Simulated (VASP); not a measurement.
A run of VASP 6.6.1 is set up as follows.

Contents of INCAR:

```
PREC = Accurate
ENCUT = 400
EDIFF = 1E-6
ISMEAR = -1
SIGMA = 0.01
LREAL = Auto
LASPH = T
NELM = 120
ALGO = Normal
ISIF = 2
LWAVE = F
LCHARG = T
GGA = PE
LELF = T
LVHAR = T
NBANDS = 166
NELECT = 288.0
GGA_COMPAT = F
```

The input KPOINTS:

```
Automatic mesh
0
Gamma
  1 1 1
```

POSCAR

```
Ga16Sb16H
1.0
   -6.1326088200      6.1326088200     -6.1326088200
    6.1326088200      6.1326088200      6.1326088200
    6.1326088200     -6.1326088200     -6.1326088200
Ga Sb H
16 16 1
Direct
   -0.0111353099      0.0068713008     -0.0111651504
   -0.0268945085      0.2381303036      0.7338804140
    0.0227673905      0.5226341830      0.5325096702
   -0.0182406058      0.7391510910      0.2409653124
    0.2342287014      0.0068894823      0.7424324025
    0.2521994383      0.2415055392      0.4911969096
    0.2312724554      0.5033256793      0.2382038449
    0.2697502888      0.7707625969      0.0310056463
    0.5139535380      0.0145342712      0.5253079227
    0.4767567255      0.2416502574      0.2391295520
    0.4815010360      0.5030488803     -0.0112194503
    0.4829112841      0.7395911973      0.7363653271
    0.7646324978     -0.0033313718      0.2587973645
    0.7309398221      0.2388697116      0.0249072629
    0.7643970352      0.5094147681      0.7720105161
    0.7270051997      0.7125249022      0.4878943184
    0.0060855830     -0.0056288443      0.2378663050
   -0.0216924809      0.2557610547     -0.0063915702
    0.0241885638      0.5182181993      0.7847709908
   -0.0046749272      0.7495301160      0.4977132228
    0.2385209204     -0.0044939276     -0.0111864301
    0.2336944263      0.2554807499      0.7381604033
    0.2442066735      0.4889715108      0.4853229820
    0.2581537558      0.7726177617      0.2781350564
    0.4895316313     -0.0016519886      0.7628575599
    0.5217332613      0.2636180698      0.5136941867
    0.4742506958      0.4840711493      0.2285257451
    0.5123272317      0.7661590912      0.0035589258
    0.7408846925     -0.0288392763      0.4945913051
    0.7579277656      0.2608368717      0.3310232333
    0.7330005275      0.4846766828      0.0049611839
    0.7443592334      0.7462496197      0.7534084002
    0.7441265429      0.2490041424      0.4908659737
```

Potentials or basis: VASP PAW PBE potentials, release 64 (Ga_d, Sb, H).

The run is started by

```sh
$ cat potpaw_PBE.64/Ga_d/POTCAR potpaw_PBE.64/Sb/POTCAR potpaw_PBE.64/H/POTCAR > POTCAR
$ mpirun -np 1 vasp_gam > vasp.out
```

(1) Estimate the largest force.

## Answers

(1) 0.089 eV/Å.

Caveat: the k points lie up to 0.72 Å⁻¹ apart; the cell carries a net charge on a neutralising background, which shifts energy and pressure.

Run time: the PBE single point behind this (33 atoms in its input) took 4.9 min of wall time on one MPI rank of Intel Xeon Platinum 8488C (Sapphire Rapids). The host was shared, so the time is rough.
